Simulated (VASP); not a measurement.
# RbPbO (P4/nmm) in VASP: further runs, part 2 of 2

VASP 6.6.1. Earlier steps stand in the parts before.

### Step 3. Single point, revPBE

INCAR

```
SYSTEM = RbPbO
PREC = Accurate
ENCUT = 600
EDIFF = 1E-6
ISMEAR = 0
SIGMA = 0.1
LREAL = .FALSE.
LASPH = .TRUE.
NELM = 120
ALGO = Normal
ISIF = 2
LWAVE = .FALSE.
LCHARG = .TRUE.
GGA = RE
LELF = .TRUE.
LVHAR = .TRUE.
NBANDS = 38
GGA_COMPAT = .FALSE.
```

KPOINTS

```
Automatic mesh
0
G
  4 4 2
  0 0 0
```

POSCAR

```
RbPbO
1.0
    4.1464620000      0.0000000000      0.0000000000
    0.0000000000      4.1464620000      0.0000000000
    0.0000000000      0.0000000000      9.2975740000
Pb O Rb
2 2 2
Direct
    0.0000000000      0.5000000000      0.1310000000
    0.5000000000      0.0000000000      0.8690000000
    0.0000000000      0.0000000000      0.0000000000
    0.5000000000      0.5000000000      0.0000000000
    0.0000000000      0.5000000000      0.6720000000
    0.5000000000      0.0000000000      0.3280000000
```

Potentials or basis: VASP PAW PBE potentials, release 64 (Pb_d, O, Rb_sv).

Command:

```
cat potpaw_PBE.64/Pb_d/POTCAR potpaw_PBE.64/O/POTCAR potpaw_PBE.64/Rb_sv/POTCAR > POTCAR
mpirun -np 1 vasp_std > vasp.out
```

OUTCAR:

```text
SYSTEM = RbPbO
   PREC = Accurate
   ENCUT = 600
   EDIFF = 1E-6
   ISMEAR = 0
   LREAL = .FALSE.
   LASPH = .TRUE.
   NELM = 120
   ISIF = 2
   GGA = RE

 ion  position               nearest neighbor table
   1  0.000  0.500  0.131-   3 2.40   4 2.40   3 2.40   4 2.40   6 3.46   6 3.46   6 3.46   6 3.46
                             2 3.81   2 3.81   2 3.81   2 3.81   5 4.27
   2  0.500  0.000  0.869-   3 2.40   4 2.40   4 2.40   3 2.40   5 3.46   5 3.46   5 3.46   5 3.46
                             1 3.81   1 3.81   1 3.81   1 3.81   6 4.27
   3  0.000  0.000  0.000-   1 2.40   2 2.40   1 2.40   2 2.40   5 3.69   5 3.69   6 3.69   6 3.69

   4  0.500  0.500  0.000-   1 2.40   2 2.40   2 2.40   1 2.40   5 3.69   6 3.69   6 3.69   5 3.69

   5  0.000  0.500  0.672-   2 3.46   2 3.46   2 3.46   2 3.46   3 3.69   4 3.69   4 3.69   3 3.69
                             1 4.27   6 4.34   6 4.34   6 4.34   6 4.34
   6  0.500  0.000  0.328-   1 3.46   1 3.46   1 3.46   1 3.46   4 3.69   4 3.69   3 3.69   3 3.69
                             2 4.27   5 4.34   5 4.34   5 4.34   5 4.34

  LATTYP: Found a simple tetragonal cell.
 ALAT       =     4.1464620000
 C/A-ratio  =     2.2422908976

  Lattice vectors:

 A1 = (   4.1464620000,   0.0000000000,   0.0000000000)
 A2 = (   0.0000000000,   4.1464620000,   0.0000000000)
 A3 = (   0.0000000000,   0.0000000000,   9.2975740000)

Analysis of symmetry for initial positions (statically):
=====================================================================
 Subroutine PRICEL returns:
 Original cell was already a primitive cell.

 Routine SETGRP: Setting up the symmetry group for a
 simple tetragonal supercell.

 Subroutine GETGRP returns: Found 16 space group operations
 (whereof  8 operations were pure point group operations)
 out of a pool of 16 trial point group operations.

The static configuration has the point symmetry D_2d.
 The point group associated with its full space group is D_4h.

Analysis of symmetry for dynamics (positions and initial velocities):
=====================================================================
 Subroutine PRICEL returns:
 Original cell was already a primitive cell.

 Routine SETGRP: Setting up the symmetry group for a
 simple tetragonal supercell.

 Subroutine GETGRP returns: Found 16 space group operations
 (whereof  8 operations were pure point group operations)
 out of a pool of 16 trial point group operations.

The dynamic configuration has the point symmetry D_2d.
 The point group associated with its full space group is D_4h.

 Subroutine INISYM returns: Found 16 space group operations
 (whereof  8 operations are pure point group operations),
 and found     1 'primitive' translations

----------------------------------------------------------------------------------------

                                     Primitive cell

  volume of cell :     159.8546

  direct lattice vectors                    reciprocal lattice vectors
     4.146462000  0.000000000  0.000000000     0.241169460  0.000000000  0.000000000
     0.000000000  4.146462000  0.000000000     0.000000000  0.241169460  0.000000000
     0.000000000  0.000000000  9.297574000     0.000000000  0.000000000  0.107554939

  length of vectors
[... 52 lines left out ...]
  0.500000  0.500000  0.000000      1.000000
  0.000000  0.000000  0.500000      1.000000
  0.250000  0.000000  0.500000      4.000000
  0.500000  0.000000  0.500000      2.000000
  0.250000  0.250000  0.500000      4.000000
  0.500000  0.250000  0.500000      4.000000
  0.500000  0.500000  0.500000      1.000000
   k-points           NKPTS =     12   k-points in BZ     NKDIM =     12   number of bands    NBANDS=     38
   number of dos      NEDOS =    301   number of ions     NIONS =      6
   total plane-waves  NPLWV = 103680
   dimension x,y,z NGX =    36 NGY =   36 NGZ =   80
   dimension x,y,z NGXF=    72 NGYF=   72 NGZF=  160
   ions per type =               2   2   2
   NGX,Y,Z   is equivalent  to a cutoff of  14.43, 14.43, 14.30 a.u.
   NGXF,Y,Z  is equivalent  to a cutoff of  28.87, 28.87, 28.61 a.u.
 SYSTEM =  RbPbO
   PREC   = accura    normal or accurate (medium, high low for compatibility)
   ISTART =      0    job   : 0-new  1-cont  2-samecut
   ICHARG =      2    charge: 1-file 2-atom 10-const
   ISPIN  =      1    spin polarized calculation?
   LNONCOLLINEAR =      F non collinear calculations
   LSORBIT =      F    spin-orbit coupling
   LASPH  =      T    aspherical Exc in radial PAW
   ENCUT  =  600.0 eV  44.10 Ry    6.64 a.u.   8.28  8.28 18.57*2*pi/ulx,y,z
   NELM   =    120;   NELMIN=  2; NELMDL= -5     # of ELM steps
   EDIFF  = 0.1E-05   stopping-criterion for ELM
   LREAL  =      F    real-space projection
   EDIFFG = 0.1E-04   stopping-criterion for IOM
   NSW    =      0    number of steps for IOM
   IBRION =     -1    ionic relax: 0-MD 1-quasi-New 2-CG
   NFREE  =      0    steps in history (QN), initial steepest desc. (CG)
   ISIF   =      2    stress and relaxation
   ISYM   =      2    0-nonsym 1-usesym 2-fastsym
   POTIM  = 0.5000    time-step for ionic-motion
   TEBEG  =    0.0;   TEEND  =   0.0 temperature during run
   PSTRESS=    0.0 pullay stress
   NELECT =      58.0000    total number of electrons
   NUPDOWN=      -1.0000    fix difference up-down
   EMIN   =  10.00;   EMAX   =-10.00  energy-range for DOS
   EFERMI =   0.00;   METHOD = LEGACY
   ISMEAR =     0;   SIGMA  =   0.10  broadening in eV -4-tet -1-fermi 0-gaus
   EFERMI_NEDOS =   21; number of points for ismear=-14 and -15
   IALGO  =     38    algorithm
   IMIX   =      4    mixing-type and parameters
     AMIX     =   0.40;   BMIX     =  1.00
     AMIX_MAG =   1.60;   BMIX_MAG =  1.00
  volume/ion in A,a.u.               =      26.64       179.79
  Fermi-wavevector in a.u.,A,eV,Ry     =   1.167641  2.206521 18.549970  1.363384
  Thomas-Fermi vector in A             =   2.304138
   LORBIT       =      0    0 simple, 1 ext, 2 COOP (PROOUT), +10 PAW based schemes
   GGA     = RE    functional components
   LHFCALC =     F    Hartree Fock is set to
   AEXX    =    0.0000 exact exchange contribution
   IVDW    =     0    specifies the selected vdW correction
   LEPSILON=     F    determine dielectric tensor
   LRPA    =     F    only Hartree local field effects (RPA)
 non-spin polarized calculation
 Gauss-broadening in eV      SIGMA  =   0.10
  energy-cutoff  :      600.00
  volume of cell :      159.85
 maximum number of plane-waves:      5374
 NGX is ok and might be reduce to    36

 number of electron      57.9999998 magnetization

 Free energy of the ion-electron system (eV)
  ---------------------------------------------------
  ext. energy  EPLUGINS =         0.00000000
  ---------------------------------------------------
  free energy    TOTEN  =       -20.29923184 eV

  energy without entropy =      -20.27262010  energy(sigma->0) =      -20.28592597

 E-fermi :   4.8504     XC(G=0):  -8.7384

 val. band max:        4.8030255319   @ k =   0.5000   0.5000   0.0000
 cond. band min:       4.8550961468   @ k =   0.5000   0.5000   0.5000
 fundamental gap:      0.0520706149
 Fermi energy:         4.8503580486

 k-point     1 :       0.0000    0.0000    0.0000
  band No.  band energies     occupation
      1     -23.9505      2.00000
      2     -23.9303      2.00000
      3     -14.8103      2.00000
      4     -14.5347      2.00000
      5     -13.1171      2.00000
      6     -13.1171      2.00000
[... 481 lines left out ...]
     37       9.1414      0.00000
     38       9.1414      0.00000

------------------------ aborting loop because EDIFF is reached ----------------------------------------

  FORCE on cell =-STRESS in cart. coord.  units (eV):
  Direction    XX          YY          ZZ          XY          YZ          ZX
  --------------------------------------------------------------------------------------
  -------------------------------------------------------------------------------------
  Total        6.6375905      6.6375905      3.4797082      0.0000000     -0.0000000      0.0000000
  in kB       66.5267052     66.5267052     34.8761374      0.0000000     -0.0000000      0.0000000
  external PRESSURE =      55.9765159 kB  Pullay stress =       0.0000000 kB

 VOLUME and BASIS-vectors are now :
 -----------------------------------------------------------------------------
  energy-cutoff  :      600.00
  volume of cell :      159.85
      direct lattice vectors                 reciprocal lattice vectors
     4.146462000  0.000000000  0.000000000     0.241169460  0.000000000  0.000000000
     0.000000000  4.146462000  0.000000000     0.000000000  0.241169460  0.000000000
     0.000000000  0.000000000  9.297574000     0.000000000  0.000000000  0.107554939

 POSITION                                       TOTAL-FORCE (eV/Angst)
 -----------------------------------------------------------------------------------
      0.00000      2.07323      1.21798        -0.000000      0.000000     -1.092903
      2.07323      0.00000      8.07959        -0.000000      0.000000      1.092903
      0.00000      0.00000      0.00000        -0.000000      0.000000      0.000000
      2.07323      2.07323      0.00000        -0.000000     -0.000000      0.000000
      0.00000      2.07323      6.24797        -0.000000      0.000000     -0.420363
      2.07323      0.00000      3.04960         0.000000      0.000000      0.420363
 -----------------------------------------------------------------------------------
    total drift:                                0.000000      0.000000      0.000000

  FREE ENERGIE OF THE ION-ELECTRON SYSTEM (eV)
  ---------------------------------------------------
  free  energy   TOTEN  =       -20.2992318374 eV

  energy  without entropy=      -20.2726201037  energy(sigma->0) =      -20.28592597
```

Wall time 1.8 min (1 thread of Intel Xeon 8481C, shared host); peak memory 0.35 GiB.

What came out:

| Item | Value |
| --- | --- |
| Free energy | -20.2992 eV |
| Pressure | 5.6 GPa |
| Largest force | 1.093 eV/Å |
| Band gap on the k mesh | zero (bands 29 and 30 overlap by 1.15 eV) |

Forces in eV/Å, atoms in the order of the input:
```
Pb   0.000  0.000 -1.093
Pb   0.000  0.000  1.093
O    0.000  0.000  0.000
O    0.000  0.000  0.000
Rb   0.000  0.000 -0.420
Rb   0.000  0.000  0.420
```

Stress tensor (GPa, compression positive):
```
6.65 0.00 0.00
0.00 6.65 0.00
0.00 0.00 3.49
```

Levels at points of the mesh, in eV from the Fermi level:
| k point | band 27 | band 28 | band 29 | band 30 | band 31 | band 32 |
| --- | --- | --- | --- | --- | --- | --- |
| (0.00, 0.00, 0.00) | -3.41 | -2.83 | -1.58 | -0.21 | 1.46 | 1.75 |
| (0.50, 0.00, 0.00) | -3.24 | -3.24 | -0.06 | -0.06 | 1.29 | 1.29 |
| (0.50, 0.50, 0.00) | -2.82 | -2.82 | -0.05 | -0.05 | 1.35 | 1.35 |
| (0.00, 0.00, 0.50) | -3.41 | -2.97 | -1.25 | -0.78 | 1.88 | 2.00 |
| (0.50, 0.00, 0.50) | -3.23 | -3.23 | -0.22 | -0.22 | 1.52 | 1.52 |
| (0.50, 0.50, 0.50) | -2.82 | -2.82 | 0.00 | 0.00 | 1.53 | 1.53 |

Caveat: the k points lie up to 0.38 Å⁻¹ apart, too coarse for converged energies and pressures of a metal; the PAW data sets were made with another functional, which shifts forces and pressure a little; spin-orbit coupling is left out, which moves the levels of the heavy elements.

### Step 4. Single point, PBE

INCAR

```
SYSTEM = RbPbO
PREC = Accurate
ENCUT = 600
EDIFF = 1E-6
ISMEAR = 0
SIGMA = 0.0288
LREAL = .FALSE.
LASPH = .TRUE.
NELM = 120
ALGO = Normal
ISIF = 2
LWAVE = .FALSE.
LCHARG = .FALSE.
GGA = PE
NBANDS = 38
GGA_COMPAT = .FALSE.
```

KPOINTS

```
Automatic mesh
0
Gamma
  4 4 2
  0.5 0.5 0.5
```

POSCAR is that of step 3.

Command:

```
cat potpaw_PBE.64/Pb_d/POTCAR potpaw_PBE.64/O/POTCAR potpaw_PBE.64/Rb_sv/POTCAR > POTCAR
mpirun -np 1 vasp_std > vasp.out
```

Run time: 29 s. Hardware: 1 thread of Intel Xeon 8481C, shared host; peak memory 0.31 GiB.

The run converged. Its results:

* Free energy: -22.1462 eV
* Pressure: 4.0 GPa
* Largest force: 1.015 eV/Å
* Band gap on the k mesh: 0.16 eV (least direct gap 0.58 eV)

Forces on the atoms (eV/Å):
```
Pb   0.000  0.000 -1.015
Pb   0.000  0.000  1.015
O    0.000  0.000  0.000
O    0.000  0.000  0.000
Rb   0.000  0.000 -0.344
Rb   0.000  0.000  0.344
```

Stress tensor (GPa, compression positive):
```
4.79 0.00 0.00
0.00 4.79 0.00
0.00 0.00 2.47
```

Levels at points of the mesh, in eV from the valence-band top:
```csv
k point,band 25,band 26,band 27,band 28,band 29,band 30,band 31,band 32,band 33,band 34
"(0.12, 0.12, 0.25)",-3.82,-3.69,-3.10,-2.74,-0.92,0.16,1.30,1.80,2.08,2.36
```

Caveat: the cell stands under pressure; spin-orbit coupling is left out, which moves the levels of the heavy elements; a shifted mesh leaves out Γ, where band edges can lie; forces of over 1 eV/Å act on the atoms, so gaps and moduli don't describe the material at rest. A k mesh can miss the band edges.

### Step 5. The runs side by side

| level | k mesh | smearing | gap on the mesh (eV) | pressure (GPa) | largest force (eV/Å) |
| --- | --- | --- | --- | --- | --- |
| PBE | 4 × 4 × 2 | gaussian 0.0288 eV | none | 4.3 | 1.20 |
| revPBE | 4 × 4 × 2 | gaussian 0.1 eV | none | 5.6 | 1.09 |
| PBE | 4 × 4 × 2, shifted | gaussian 0.0288 eV | 0.16 | 4.0 | 1.02 |

Alike in all rows: task single point; potentials or basis VASP PAW PBE potentials, release 64 (Pb_d, O, Rb_sv); no spin polarisation; cell as given; cutoff (eV) 600.

Caveats: some runs use coarse meshes; spin-orbit coupling is left out, which moves the levels of the heavy elements; forces of over 1 eV/Å act on the atoms, so gaps and moduli don't describe the material at rest (at least some runs); the PAW data sets were made with another functional, which shifts forces and pressure a little (at least some runs); the cell stands under pressure (at least some runs); a shifted mesh leaves out Γ, where band edges can lie (at least some runs).

Absolute energies hang on the potentials; compare differences alone.

The gap in the log of VASP goes by the Fermi energy; the results here count the filled bands.